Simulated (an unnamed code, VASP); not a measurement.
**Two plane-wave programs on ZnS**

File POSCAR:

```
ZnS
1.0
    0.0000000000      2.7020000000      2.7020000000
    2.7020000000      0.0000000000      2.7020000000
    2.7020000000      2.7020000000      0.0000000000
Zn S
1 1
Direct
    0.7500000000      0.7500000000      0.7500000000
    0.0000000000      0.0000000000      0.0000000000
```

The input INCAR.step1:

```
SYSTEM = ZnS
ALGO = Normal ; EDIFF = 1E-5
ENCUT = 520 ; GGA = PE
ISIF = 2 ; ISMEAR = -1
LASPH = .TRUE. ; LREAL = .FALSE.
LWAVE = .TRUE. ; NBANDS = 16
NELM = 60 ; PREC = Accurate
SIGMA = 0.05
```

The input INCAR.step2:

```
SYSTEM = ZnS
AEXX = 0.15 ; ALGO = Normal
EDIFF = 1E-7 ; ENCUT = 520
GGA = PE ; HFSCREEN = 0.2
ISIF = 2 ; ISMEAR = -1
ISTART = 1 ; LASPH = .TRUE.
LCHARG = .TRUE. ; LELF = .TRUE.
LHFCALC = .TRUE. ; LREAL = .FALSE.
LVHAR = .TRUE. ; LWAVE = .FALSE.
NBANDS = 16 ; NELM = 60
PREC = Accurate ; PRECFOCK = Normal
SIGMA = 0.05
```

File KPOINTS:

```
k-points
0
G
  5 5 5
  0 0 0
```

Contents of input.yaml:

```yaml
crystal:
  lattice:
    - [0.0, 2.702, 2.702]
    - [2.702, 0.0, 2.702]
    - [2.702, 2.702, 0.0]
  atoms:
    - { symbol: Zn, position: [0.75, 0.75, 0.75] }
    - { symbol: S, position: [0.0, 0.0, 0.0] }
hamiltonian:
  xc: { exchange: pbe, correlation: pbe, exx: { coeff: 0.15, omega: 0.2 } }
  pseudopotentials: { kind: paw }
kpoints:
  mp_grid: { grid: [5, 5, 5] }
scf:
  occupations: { method: fermi_dirac, width: 0.05 }
output:
  forces: true
  stress: true
  eigenvalues: true
  write_density: true
  write_potential: true
  elf: true
  volumetric_format: npy
```

Alike in both runs: task single point; functional PBE-based screened hybrid with a share of 0.15 of exact exchange and HFSCREEN = 0.2; k mesh 5 × 5 × 5; occupations fermi-dirac, width 0.05 eV; no spin polarisation.

|  | VASP | unnamed code |
| --- | --- | --- |
| version | VASP 6.6.1 | unnamed code |
| potentials or method | VASP PAW PBE potentials, release 64 (Zn, S) | unnamed-code PAW |
| plane-wave cutoff (eV) | 520 | 420 |
| valence electrons in the cell | 18 | 18 |

|  | VASP | unnamed code | unnamed code less VASP |
| --- | --- | --- | --- |
| gap on the k mesh at the Fermi level (eV) | 2.85 | 2.85 | +0.004 |
| least direct gap on the mesh (eV) | 2.85 | 2.85 | +0.004 |
| pressure (GPa) | 1.3 | 1.2 | -0.06 |

VASP's potentials were made for PBE, not for PBE-based screened hybrid.

Noted on the unnamed code's run: odd divisions of the mesh miss points on the zone boundary, where band edges often lie, so the gap on the mesh can be too wide.

Run times:

- unnamed code: 12 s of wall time on 2 threads of an AMD EPYC 7R32 (Zen 2), started by `dft run input.yaml --threads 2 --pin off --max-ram 5632MiB --backend cpu --events-out ev --progress --plain --runs-dir out`.

Each time is that of a single run on a shared host, so it is rough. A run may also have computed things that aren't shown. The unnamed code was a development build.
